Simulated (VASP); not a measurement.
# AlSi15C15N (P1) in VASP: notebook, part 3 of 3

VASP 6.6.1.

**4. Single point, PBEsol**

INCAR reads:

```
SYSTEM = AlSi15C15N
PREC = Accurate
ENCUT = 520
EDIFF = 1E-6
ISMEAR = -1
SIGMA = 0.05
LREAL = Auto
LASPH = .TRUE.
NELM = 60
ALGO = Normal
ISIF = 2
LWAVE = .FALSE.
LCHARG = .FALSE.
GGA = PS
NBANDS = 246
ISYM = 0
```

KPOINTS reads:

```
Automatic mesh
0
Gamma
  1 1 1
  0.25 0.25 0.25
```

POSCAR reads:

```
AlSi15C15N
1.0
    9.2348550000      0.0000000000      0.0000000000
    0.0000000000     10.6634920000      0.0000000000
    0.0000000000      0.0000000000     10.0874550000
Si Al C N
45 3 45 3
Direct
    0.1672870000      0.0846870000      0.2521800000
    0.1668300000      0.0847660000      0.7471740000
    0.0010410000      0.3366030000      0.2500730000
    0.0012520000      0.3343270000      0.7486360000
    0.4964870000      0.0838070000      0.2523480000
    0.4976400000      0.0835570000      0.7495940000
    0.3310040000      0.3326210000      0.2514910000
    0.3335680000      0.3319610000      0.7491320000
    0.1703790000      0.5803210000      0.2527390000
    0.1607640000      0.5823440000      0.7522550000
    0.0017420000      0.8364860000      0.2475600000
    0.0017040000      0.8339640000      0.7520940000
    0.8326430000      0.0844470000      0.2478390000
    0.8344920000      0.0850890000      0.7522730000
    0.6658650000      0.3312350000      0.2539830000
    0.6715280000      0.3346200000      0.7492520000
    0.4987300000      0.5821490000      0.2489770000
    0.5005040000      0.5836250000      0.7494650000
    0.3328910000      0.8342700000      0.2483560000
    0.3324800000      0.8347770000      0.7511620000
    0.8304820000      0.5819900000      0.7492790000
    0.6627000000      0.8342550000      0.2520340000
    0.6664570000      0.8355130000      0.7530050000
    0.0004760000      0.1671940000      0.5003470000
    0.9982860000      0.1653710000      0.0007570000
    0.3344860000      0.1653310000      0.5006160000
    0.3323170000      0.1683450000      0.0004050000
    0.1656420000      0.4193910000      0.5003510000
    0.1666680000      0.4193790000      0.9993540000
    0.9976540000      0.6683750000      0.4973260000
    0.0007380000      0.6703560000      0.9989820000
    0.6637240000      0.1673600000      0.4998160000
    0.6655110000      0.1661550000      0.0011370000
    0.5016070000      0.4146710000      0.4998250000
    0.4926740000      0.4204960000      0.9977230000
    0.3340830000      0.6652980000      0.5008820000
    0.3308210000      0.6659820000      0.0011690000
    0.1671600000      0.9152200000      0.0016020000
    0.8337220000      0.4148490000      0.5002940000
    0.8336740000      0.4155430000      0.0016680000
    0.6689980000      0.6685050000      0.5005970000
    0.5011500000      0.9185320000      0.4998580000
    0.4999470000      0.9167330000      0.0010110000
    0.8330210000      0.9164990000      0.4997650000
    0.8344610000      0.9151630000      0.9979780000
    0.8340100000      0.5853570000      0.2492830000
    0.1650180000      0.9122240000      0.4971150000
    0.6635270000      0.6634960000      0.9963290000
    0.9969410000      0.1625490000      0.1891960000
    0.0018080000      0.1666140000      0.6840430000
    0.3324700000      0.1678780000      0.1860500000
    0.3344920000      0.1675660000      0.6865520000
    0.1675420000      0.4120690000      0.1859910000
    0.0023940000      0.6671250000      0.1860270000
    0.9987470000      0.6676820000      0.6897450000
    0.6649550000      0.1662610000      0.1900260000
    0.6679080000      0.1686220000      0.6869170000
    0.5028680000      0.4188070000      0.1897200000
    0.4956660000      0.4132700000      0.6884020000
    0.3326540000      0.6662020000      0.1881110000
    0.1678340000      0.9176330000      0.1885390000
    0.1635000000      0.9158910000      0.6939710000
    0.8343210000      0.4184730000      0.1898880000
    0.8317850000      0.4145450000      0.6912850000
    0.6682830000      0.6651210000      0.1874290000
    0.6656460000      0.6677140000      0.6857500000
    0.4997290000      0.9193030000      0.1928750000
    0.5001020000      0.9184130000      0.6892300000
    0.8312220000      0.9181140000      0.1891990000
    0.8312940000      0.9174670000      0.6889570000
    0.1680980000      0.0842220000      0.9386670000
    0.9990080000      0.3352290000      0.4399880000
    0.0029290000      0.3331820000      0.9341380000
    0.4990880000      0.0846980000      0.4374660000
    0.5010390000      0.0819250000      0.9372430000
    0.3343500000      0.3335670000      0.4348080000
    0.3352450000      0.3324730000      0.9373880000
    0.1629300000      0.5836010000      0.4390090000
    0.1661060000      0.5816630000      0.9389890000
    0.9960320000      0.8350900000      0.4348870000
    0.0003510000      0.8339980000      0.9377160000
    0.8346910000      0.0837200000      0.4344520000
    0.8302000000      0.0850370000      0.9362890000
    0.6671780000      0.3306020000      0.4394400000
    0.6634380000      0.3344030000      0.9399990000
    0.5016720000      0.5836550000      0.4404090000
    0.4991900000      0.5852790000      0.9407630000
    0.3384160000      0.8340480000      0.4382360000
    0.3332720000      0.8280320000      0.9351110000
    0.8292460000      0.5832270000      0.4386050000
    0.8355730000      0.5834710000      0.9353660000
    0.6659480000      0.8355600000      0.4417430000
    0.6642690000      0.8306600000      0.9401450000
    0.1683460000      0.4154660000      0.6854640000
    0.3329740000      0.6679050000      0.6868580000
    0.1665590000      0.0810560000      0.4403070000
```

On the command line:

```bash
$ cat potpaw_PBE.64/Si/POTCAR potpaw_PBE.64/Al/POTCAR potpaw_PBE.64/C/POTCAR potpaw_PBE.64/N/POTCAR > POTCAR
$ mpirun -np 1 vasp_std > vasp.out
```

It took 62 min on 1 thread of Intel Xeon 8259CL, shared host; peak memory 1.3 GiB.

The run converged. Its results:

```yaml
Free_energy: -755.0139 eV
Pressure: 1.1 GPa
Largest_force: 4.491 eV/Å
Band_gap_on_the_k_mesh: 2.12 eV
```

Forces on the atoms (eV/Å):
```
Si  -0.333 -0.378 -0.839
Si   0.054 -1.145  1.159
Si  -1.279 -0.531 -0.600
Si  -1.061 -0.803  0.593
Si   0.673  0.036 -0.819
Si   1.152  0.031  0.600
Si   1.131  0.444 -1.236
Si   0.650 -0.352  0.879
Si  -1.326  1.047 -1.487
Si   0.212  0.949  0.368
Si  -1.008 -1.441  0.312
Si  -0.749  0.398 -0.039
Si  -0.595 -0.812  0.241
Si  -0.569 -0.513 -0.579
Si   0.890  0.968 -1.284
Si  -1.491 -0.880  1.371
Si   1.846  1.517 -0.237
Si   0.468 -0.280  1.189
Si   0.466 -0.615  0.851
Si  -0.276  0.892 -0.194
Si   0.155  0.396  1.170
Si   0.931 -1.880 -0.598
Si   0.000 -0.286  0.663
Si  -0.602 -0.255 -0.838
Si   0.443  0.128 -0.248
Si  -0.155  0.355 -0.474
Si   0.319 -0.744 -0.337
Si   0.196 -0.521 -1.304
Si  -0.085 -1.171  0.313
Si  -1.214  0.362 -0.219
Si  -1.303 -1.143  0.838
Si   1.066 -0.324  0.089
Si  -0.259  0.557  0.063
Si   0.191  0.681 -0.224
Si   1.913  0.042  0.806
Si   0.314  0.962 -1.328
Si   1.090 -0.406  0.185
Si   0.097  0.377 -0.707
Si  -0.845  1.444 -0.150
Si  -0.256  1.197  0.158
Si  -0.113 -0.151 -0.756
Si  -0.153 -0.755  0.105
Si   0.636 -0.725  0.089
Si   0.173 -0.029 -0.146
Si  -1.358 -0.170  0.624
Al  -0.208  0.386 -0.127
Al   0.204 -0.005  0.951
Al   1.549  0.456  1.716
C    1.181  1.220  0.332
C    0.425  0.688  0.351
C   -0.218 -0.094  1.175
C   -0.989  0.201 -0.407
C    0.173  0.852  0.426
C    2.400  1.025 -0.231
C    0.748 -0.700 -0.778
C   -0.335 -0.098 -0.157
C   -0.358 -0.358  0.098
C   -1.328 -1.213 -0.205
C    0.250  1.120 -0.482
C   -0.211 -0.123  0.219
C    0.279  0.715  0.260
C    1.009  0.267 -0.037
C    0.065 -3.049 -0.597
C    1.425  0.509 -1.289
C   -2.862  1.696  1.502
C   -0.566  0.053  0.399
C   -0.743  0.118 -0.944
C   -0.602 -0.496 -0.431
C    0.287  0.197 -0.568
C    0.723  0.147 -0.059
C   -0.326 -0.074 -0.290
C    1.229 -0.709  0.284
C    0.159 -0.193  0.235
C   -0.554 -0.068  0.363
C   -0.861  0.555  0.159
C   -1.002 -0.407  1.603
C   -1.416  0.350 -0.721
C    1.033 -0.220  1.231
C    0.340  0.373 -1.260
C   -1.006 -1.016 -0.296
C    0.316  0.290  0.090
C    0.000  0.281  0.827
C    0.828 -0.139  0.492
C   -0.180  0.320  0.249
C    0.138 -0.215 -0.528
C   -0.808 -0.583  0.496
C   -3.393 -1.580 -2.482
C    0.643 -1.187 -0.235
C   -0.183  0.773  0.691
C    1.052 -0.589  2.444
C    1.603 -1.237 -0.731
C   -0.001  0.216 -0.234
C    0.362  2.880 -1.167
N    0.021  0.661  0.229
N   -0.583 -0.823  0.191
N    0.256  2.358 -0.779
```

Stress tensor (GPa, compression positive):
```
 1.36  0.21  0.08
 0.21  0.86 -0.15
 0.08 -0.15  1.01
```

Levels at points of the mesh, in eV from the valence-band top:
| k point | band 189 | band 190 | band 191 | band 192 | band 193 | band 194 | band 195 | band 196 |
| --- | --- | --- | --- | --- | --- | --- | --- | --- |
| (0.25, 0.25, 0.25) | -0.69 | -0.35 | -0.18 | -0.01 | 2.13 | 2.28 | 2.38 | 2.44 |

Caveat: the PAW data sets were made with another functional, which shifts forces and pressure a little; a shifted mesh leaves out Γ, where band edges can lie.

**5. Summary**

```tsv
cell	cutoff (eV)	gap on the mesh (eV)	pressure (GPa)	largest force (eV/Å)
a = 9.235, b = 10.663, c = 10.087 Å, 96 atoms, atomic positions A	700	2.14	0.9	4.49
a = 9.239, b = 10.674, c = 10.092 Å, 96 atoms, atomic positions B	700	2.65	0.2	0.02
a = 9.235, b = 10.663, c = 10.087 Å, 96 atoms, atomic positions A	520	2.12	1.1	4.49
```

Alike in all rows: task single point; level PBEsol; potentials or basis VASP PAW PBE potentials, release 64 (Si, Al, C, N); no spin polarisation; k mesh 1 × 1 × 1, shifted; smearing fermi-dirac 0.05 eV.

Caveats: the PAW data sets were made with another functional, which shifts forces and pressure a little; a shifted mesh leaves out Γ, where band edges can lie.

Total energies depend on the potentials used, so only differences within one code and one set of settings carry meaning.
